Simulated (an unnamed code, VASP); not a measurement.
## W3N2: VASP beside the unnamed code

INCAR

```
SYSTEM = W3N2
ALGO = Normal
EDIFF = 1E-6
ENCUT = 520
GGA = PE
ISIF = 2
ISMEAR = 0
LASPH = .True.
LCHARG = .False.
LREAL = .False.
LWAVE = .False.
NBANDS = 34
NELM = 60
PREC = Accurate
SIGMA = 0.1
```

The input KPOINTS:

```
k-points
0
Gamma
  6 6 4
  0 0 0
```

POSCAR

```
W3N2
1.0
    3.5594827160      0.0000000000      0.0000000000
   -1.7797413580      3.0826024564      0.0000000000
    0.0000000000      0.0000000000      5.5379769160
W N
3 2
Direct
    0.0000000000      0.0000000000      0.0000000000
    0.3333333333      0.6666666667      0.6450000000
    0.6666666667      0.3333333333      0.3550000000
    0.3333333333      0.6666666667      0.2450000000
    0.6666666667      0.3333333333      0.7550000000
```

Input for the unnamed code:

```yaml
crystal:
  lattice:
    - [3.559482716, 0.0, 0.0]
    - [-1.779741358, 3.0826024564, 0.0]
    - [0.0, 0.0, 5.537976916]
  atoms:
    - { symbol: W, position: [0.0, 0.0, 0.0] }
    - { symbol: W, position: [0.3333333333, 0.6666666667, 0.645] }
    - { symbol: W, position: [0.6666666667, 0.3333333333, 0.355] }
    - { symbol: "N", position: [0.3333333333, 0.6666666667, 0.245] }
    - { symbol: "N", position: [0.6666666667, 0.3333333333, 0.755] }
basis:
  ecutwfc: 420
kpoints:
  mp_grid: { grid: [6, 6, 4] }
hamiltonian:
  xc: pbe
scf:
  occupations: { method: gaussian, width: 0.1 }
  lower_state_search: "off"
output:
  forces: true
  stress: true
  eigenvalues: true
```

Alike in both runs: task single point; functional PBE; k mesh 6 × 6 × 4; occupations gaussian, width 0.1 eV; no spin polarisation.

|  | VASP | unnamed code |
| --- | --- | --- |
| version | VASP 6.6.1 | unnamed code |
| potentials or method | VASP PAW PBE potentials, release 64 (W_sv, N) | scalar-relativistic, plane waves, PAW |
| plane-wave cutoff (eV) | 520 | 420 |
| valence electrons in the cell | 52 | 52 |

```tsv
	VASP	unnamed code	unnamed code less VASP
gap on the k mesh at the Fermi level (eV)	none	none	-
pressure (GPa)	2.9	1.6	-1.24
traceless stress, the component that is largest in VASP (GPa)	14.07	14.03	-0.039
rms of the force components (eV/Å)	1.191	1.177	-0.0132
```

Atom by atom the forces differ by 0.027 eV/Å (rms over components). A gap of «none» marks a metal or a gap that the smearing closes. The functional is the same, so the differences come from potentials, cutoffs and numerics.

Neither program's run includes spin-orbit coupling.

How long it took:

- unnamed code: 4.4 s of wall time on 1 thread of an Arm Neoverse N1, started by `dft run input.yaml --threads 1 --pin off --max-ram 2560MiB --backend cpu --events-out ev --progress --plain --runs-dir out`.

Each run was timed once on a host shared with other jobs, which can slow it. A time includes anything else that the run computed. The unnamed code was a development build.
